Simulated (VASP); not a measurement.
Here is a VASP 6.6.1 calculation.

INCAR

```
SYSTEM = C18N
ALGO = Normal ; EDIFF = 1E-6
ENCUT = 520 ; GGA = PE
ISIF = 2 ; ISMEAR = -1
ISPIN = 2 ; IVDW = 12
LASPH = .TRUE. ; LCHARG = .TRUE.
LELF = .TRUE. ; LORBIT = 11
LREAL = Auto ; LVHAR = .TRUE.
LWAVE = .FALSE. ; MAGMOM = 0 0 0 0 0 0 0 0 0 0 0 0 0 0 0 0 0 0 0.28
NBANDS = 58 ; NELM = 150
PREC = Accurate ; SIGMA = 0.02
```

The input KPOINTS:

```
k-points
0
G
  2 2 1
  0 0 0
```

Contents of POSCAR:

```
C18N
1.0
    7.3980000000      0.0000000000      0.0000000000
   -3.6990000000      6.4068560000      0.0000000000
    0.0000000000      0.0000000000     12.0000000000
C N
18 1
Direct
   -0.0083449953     -0.0062277036      0.0874833333
    0.2117397778      0.1015006424      0.0654250000
   -0.0022693891      0.3342825248      0.0743666667
    0.2117971028      0.4391389474      0.0770000000
    0.0064499680      0.6680499765      0.0788333333
    0.2271917902      0.7811475707      0.0740333333
    0.3269645575      0.0067271685      0.0692500000
    0.5481160957      0.1101008045      0.0814500000
    0.3223824406      0.3290849677      0.0833250000
    0.5389161506      0.4334419253      0.0782333333
    0.3426149038      0.6772276449      0.0775166667
    0.5556241237      0.7713455711      0.0909833333
    0.6521997460     -0.0025753661      0.1225833333
    0.8839453623      0.1099291134      0.1070000000
    0.6628729395      0.3356404452      0.0781916667
    0.8887386473      0.4398725365      0.0781166667
    0.6619571571      0.6623841710      0.0800250000
    0.8815063346      0.7571732532      0.0805583333
    0.7729498654      0.0556591252      0.2217750000
```

Potentials or basis: VASP PAW PBE potentials, release 64 (C, N).

The run is started by

```bash
$ cat potpaw_PBE.64/C/POTCAR potpaw_PBE.64/N/POTCAR > POTCAR
$ mpirun -np 1 vasp_std > vasp.out
```

Question: Estimate the net moment.

Answer: 0.50 μB per cell.

Question: What does it give for the largest force?

Answer: 5.612 eV/Å.

Forces on the atoms (eV/Å):
```
C    1.245 -2.499 -1.530
C   -3.510  2.554  2.033
C   -0.821 -1.590  1.450
C    1.869  2.786 -0.174
C    0.549 -2.425 -0.596
C   -1.199  0.588  0.246
C    3.791 -2.726  0.117
C   -0.909  1.834  0.500
C    0.097 -1.187 -1.562
C    1.236  2.310 -0.010
C   -1.297 -3.881 -0.009
C   -0.785  1.328  0.009
C    0.197 -1.355 -1.691
C    1.444  0.629  0.760
C    0.394 -2.287  0.117
C   -1.372  1.749 -0.288
C    0.123 -2.084  0.606
C   -1.465  5.381  0.629
N    0.414  0.876 -0.606
```

Caveat: the k points lie up to 0.49 Å⁻¹ apart; there is no dipole correction, which matters where the two faces differ.

Cost: the PBE+D3(BJ) single point behind this (19 atoms in its input) needed 15 min (wall time) on one MPI rank of Intel Xeon Platinum 8259CL (Skylake/Cascade Lake). The host was shared with other jobs, which can slow a run.
